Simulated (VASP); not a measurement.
# Y2C (R-3m) in VASP: a series of runs, part 2 of 2

VASP 6.6.1. The steps go on from the part before.

### Step 3. Single point, LDA, collinear spin

This run uses another cell than the first one, of 22.71 Å³/atom.

Contents of INCAR:

```
PREC = Accurate
ENCUT = 520
EDIFF = 1E-6
ISMEAR = 0
SIGMA = 0.1
LREAL = False
LASPH = True
NELM = 150
ALGO = Normal
ISIF = 2
LWAVE = False
LCHARG = False
ISPIN = 2
MAGMOM = 0 0 1
LORBIT = 11
LMAXMIX = 4
GGA = CA
NBANDS = 24
```

Contents of KPOINTS:

```
Automatic mesh
0
Gamma
  6 6 6
```

Contents of POSCAR:

```
Y2C
1.0
    1.8124192369      1.0464007343      5.9880000000
   -1.8124192369      1.0464007343      5.9880000000
    0.0000000000     -2.0928014686      5.9880000000
Y C
2 1
Direct
    0.2579300000      0.2579300000      0.2579300000
    0.7420700000      0.7420700000      0.7420700000
    0.0000000000      0.0000000000      0.0000000000
```

Potentials or basis: VASP PAW LDA potentials, release 64 (Y_sv, C).

Started as:

```
cat potpaw_LDA.64/Y_sv/POTCAR potpaw_LDA.64/C/POTCAR > POTCAR
mpirun -np 1 vasp_std > vasp.out
```

OUTCAR:

```text
PREC = Accurate
   ENCUT = 520
   EDIFF = 1E-6
   ISMEAR = 0
   LREAL = False
   LASPH = True
   NELM = 150
   ISIF = 2
   ISPIN = 2
   LORBIT = 11
   GGA = CA

 ion  position               nearest neighbor table
   1  0.258  0.258  0.258-   3 2.49   3 2.49   3 2.49   2 3.42   2 3.42   2 3.42   2 3.89   2 3.89
                             2 3.89
   2  0.742  0.742  0.742-   3 2.49   3 2.49   3 2.49   1 3.42   1 3.42   1 3.42   1 3.89   1 3.89
                             1 3.89
   3  0.000  0.000  0.000-   2 2.49   1 2.49   2 2.49   2 2.49   1 2.49   1 2.49

  LATTYP: Found a trigonal (rhomboedric) cell.
 ALAT       =     6.3431823233
 COS(alpha) =     0.8367200222

  Lattice vectors:

 A1 = (   1.8124192369,   1.0464007343,   5.9880000000)
 A2 = (  -1.8124192369,   1.0464007343,   5.9880000000)
 A3 = (   0.0000000000,  -2.0928014686,   5.9880000000)

Analysis of symmetry for initial positions (statically):
=====================================================================
 Subroutine PRICEL returns:
 Original cell was already a primitive cell.

 Routine SETGRP: Setting up the symmetry group for a
 trigonal (rhombohedral) supercell.

 Subroutine GETGRP returns: Found 12 space group operations
 (whereof 12 operations were pure point group operations)
 out of a pool of 12 trial point group operations.

The static configuration has the point symmetry D_3d.

Analysis of symmetry for dynamics (positions and initial velocities):
=====================================================================
 Subroutine PRICEL returns:
 Original cell was already a primitive cell.

 Routine SETGRP: Setting up the symmetry group for a
 trigonal (rhombohedral) supercell.

 Subroutine GETGRP returns: Found 12 space group operations
 (whereof 12 operations were pure point group operations)
 out of a pool of 12 trial point group operations.

The dynamic configuration has the point symmetry D_3d.

Analysis of structural, dynamic, and magnetic symmetry:
=====================================================================
 Subroutine PRICEL returns:
 Original cell was already a primitive cell.

 Routine SETGRP: Setting up the symmetry group for a
 trigonal (rhombohedral) supercell.

 Subroutine GETGRP returns: Found 12 space group operations
 (whereof 12 operations were pure point group operations)
 out of a pool of 12 trial point group operations.

The overall configuration has the point symmetry D_3d.

 Subroutine INISYM returns: Found 12 space group operations
 (whereof 12 operations are pure point group operations),
 and found     1 'primitive' translations

----------------------------------------------------------------------------------------

                                     Primitive cell

  volume of cell :      68.1381

  direct lattice vectors                    reciprocal lattice vectors
     1.812419237  1.046400734  5.988000000     0.275874362  0.159276137  0.055666889
    -1.812419237  1.046400734  5.988000000    -0.275874362  0.159276137  0.055666889
     0.000000000 -2.092801469  5.988000000     0.000000000 -0.318552274  0.055666889

  length of vectors
     6.343182323  6.343182323  6.343182323     0.323379582  0.323379582  0.323379582

[... 80 lines left out ...]
   ENCUT  =  520.0 eV  38.22 Ry    6.18 a.u.  11.79 11.79 11.79*2*pi/ulx,y,z
   NELM   =    150;   NELMIN=  2; NELMDL= -5     # of ELM steps
   EDIFF  = 0.1E-05   stopping-criterion for ELM
   LREAL  =      F    real-space projection
   EDIFFG = 0.1E-04   stopping-criterion for IOM
   NSW    =      0    number of steps for IOM
   IBRION =     -1    ionic relax: 0-MD 1-quasi-New 2-CG
   NFREE  =      0    steps in history (QN), initial steepest desc. (CG)
   ISIF   =      2    stress and relaxation
   ISYM   =      2    0-nonsym 1-usesym 2-fastsym
   POTIM  = 0.5000    time-step for ionic-motion
   TEBEG  =    0.0;   TEEND  =   0.0 temperature during run
   PSTRESS=    0.0 pullay stress
   NELECT =      26.0000    total number of electrons
   NUPDOWN=      -1.0000    fix difference up-down
   EMIN   =  10.00;   EMAX   =-10.00  energy-range for DOS
   EFERMI =   0.00;   METHOD = LEGACY
   ISMEAR =     0;   SIGMA  =   0.10  broadening in eV -4-tet -1-fermi 0-gaus
   EFERMI_NEDOS =   21; number of points for ismear=-14 and -15
   IALGO  =     38    algorithm
   IMIX   =      4    mixing-type and parameters
     AMIX     =   0.40;   BMIX     =  1.00
     AMIX_MAG =   1.60;   BMIX_MAG =  1.00
  volume/ion in A,a.u.               =      22.71       153.27
  Fermi-wavevector in a.u.,A,eV,Ry     =   1.187415  2.243890 19.183609  1.409955
  Thomas-Fermi vector in A             =   2.323567
   LORBIT       =     11    0 simple, 1 ext, 2 COOP (PROOUT), +10 PAW based schemes
   GGA     = CA    functional components
   LHFCALC =     F    Hartree Fock is set to
   AEXX    =    0.0000 exact exchange contribution
   IVDW    =     0    specifies the selected vdW correction
   LEPSILON=     F    determine dielectric tensor
   LRPA    =     F    only Hartree local field effects (RPA)
 spin polarized calculation
 Gauss-broadening in eV      SIGMA  =   0.10
  energy-cutoff  :      520.00
  volume of cell :       68.14
 maximum number of plane-waves:      1853
   NGX = 23   NGY = 23   NGZ = 23

 number of electron      26.0000000 magnetization      -0.0880996

 number of electron      26.0000000 magnetization       0.0122182

 Free energy of the ion-electron system (eV)
  ---------------------------------------------------
  ext. energy  EPLUGINS =         0.00000000
  ---------------------------------------------------
  free energy    TOTEN  =       -24.91162433 eV

  energy without entropy =      -24.89489339  energy(sigma->0) =      -24.90325886

 E-fermi :   3.1404     XC(G=0): -10.1028

 val. band max:        3.0978602002   @ k =  -0.3333   0.5000   0.1667
 cond. band min:       3.1556688813   @ k =  -0.3333   0.3333   0.0000
 fundamental gap:      0.0578086810
 Fermi energy:         3.1404459332

 spin component 1

 k-point     1 :       0.0000    0.0000    0.0000
  band No.  band energies     occupation
      1     -38.6470      1.00000
      2     -38.5722      1.00000
      3     -19.1336      1.00000
      4     -18.5988      1.00000
      5     -18.5988      1.00000
      6     -18.5239      1.00000
[... 637 lines left out ...]
     23      10.4807      0.00000
     24      10.8408      0.00000

 [... further k-points ...]

 spin component 2

 k-point     1 :       0.0000    0.0000    0.0000
  band No.  band energies     occupation
      1     -38.6459      1.00000
      2     -38.5711      1.00000
      3     -19.1325      1.00000
      4     -18.5973      1.00000
      5     -18.5973      1.00000
      6     -18.5225      1.00000
[... 637 lines left out ...]
     23      10.4837      0.00000
     24      10.8433      0.00000

 [... further k-points ...]

------------------------ aborting loop because EDIFF is reached ----------------------------------------

  FORCE on cell =-STRESS in cart. coord.  units (eV):
  Direction    XX          YY          ZZ          XY          YZ          ZX
  --------------------------------------------------------------------------------------
  -------------------------------------------------------------------------------------
  Total       -2.4616568     -2.4616568     -1.4184399      0.0000000      0.0000000      0.0000000
  in kB      -57.8826411    -57.8826411    -33.3527594      0.0000000      0.0000000      0.0000000
  external PRESSURE =     -49.7060139 kB  Pullay stress =       0.0000000 kB

 VOLUME and BASIS-vectors are now :
 -----------------------------------------------------------------------------
  energy-cutoff  :      520.00
  volume of cell :       68.14
      direct lattice vectors                 reciprocal lattice vectors
     1.812419237  1.046400734  5.988000000     0.275874362  0.159276137  0.055666889
    -1.812419237  1.046400734  5.988000000    -0.275874362  0.159276137  0.055666889
     0.000000000 -2.092801469  5.988000000     0.000000000 -0.318552274  0.055666889

 POSITION                                       TOTAL-FORCE (eV/Angst)
 -----------------------------------------------------------------------------------
      0.00000      0.00000      4.63345        -0.000000      0.000000      0.644914
      0.00000      0.00000     13.33055        -0.000000     -0.000000     -0.644914
      0.00000      0.00000      0.00000         0.000000     -0.000000      0.000000
 -----------------------------------------------------------------------------------
    total drift:                                0.000000      0.000000     -0.000000

  FREE ENERGIE OF THE ION-ELECTRON SYSTEM (eV)
  ---------------------------------------------------
  free  energy   TOTEN  =       -24.9116243262 eV

  energy  without entropy=      -24.8948933878  energy(sigma->0) =      -24.90325886

 total charge

# of ion       s       p       d       f       tot
--------------------------------------------------
    1        2.233   6.407   1.010   0.037   9.687
    2        2.233   6.407   1.010   0.037   9.687
    3        0.867   1.418   0.000   0.000   2.285
--------------------------------------------------
tot          5.334  14.232   2.020   0.073  21.659

 magnetization (x)

# of ion       s       p       d       f       tot
--------------------------------------------------
    1        0.000   0.001   0.002   0.000   0.003
    2        0.000   0.001   0.002   0.000   0.003
    3       -0.000  -0.000   0.000   0.000  -0.000
--------------------------------------------------
tot          0.000   0.002   0.003   0.000   0.006
```

Wall time 6.3 min (1 thread of Intel Xeon 8259CL, shared host); peak memory 0.34 GiB.

Results:

| Property | Result |
| --- | --- |
| Free energy | -24.9116 eV |
| Pressure | -5.0 GPa |
| Largest force | 0.645 eV/Å |
| Band gap on the k mesh | zero (filled and empty bands overlap) |
| Net moment | 0.01 μB per cell |
| Valence electrons inside the program's atomic spheres | Y 9.69; C 2.29 |

Forces in eV/Å, atoms in the order of the input:
```
Y    0.000  0.000  0.645
Y    0.000  0.000 -0.645
C    0.000  0.000  0.000
```

Levels at points of the mesh, in eV from the Fermi level:
Spin up:
| k point | band 11 | band 12 | band 13 | band 14 | band 15 | band 16 |
| --- | --- | --- | --- | --- | --- | --- |
| (0.00, 0.00, 0.00) | -1.84 | -1.27 | -1.27 | 2.05 | 2.05 | 2.20 |
| (0.50, 0.00, 0.00) | -1.49 | -1.08 | -0.26 | -0.08 | 0.87 | 3.38 |
| (0.50, 0.50, 0.00) | -1.35 | -1.19 | -0.45 | -0.06 | 1.43 | 3.70 |
| (0.50, 0.50, 0.50) | -1.20 | -1.20 | -0.51 | 0.97 | 2.29 | 2.29 |
Spin down:
```
           k point  band 10  band 11  band 12  band 13  band 14  band 15  band 16  band 17
(0.00, 0.00, 0.00)    -3.32    -1.83    -1.27    -1.27     2.05     2.05     2.21     3.89
(0.50, 0.00, 0.00)    -2.81    -1.49    -1.08    -0.25    -0.07     0.88     3.39     3.61
(0.50, 0.50, 0.00)    -3.20    -1.35    -1.19    -0.45    -0.06     1.44     3.70     4.15
(0.50, 0.50, 0.50)    -3.93    -1.20    -1.20    -0.51     0.97     2.29     2.29     3.73
```

Caveat: the cell stands under tension.

The gap in the log of VASP goes by the Fermi energy; the results here count the filled bands.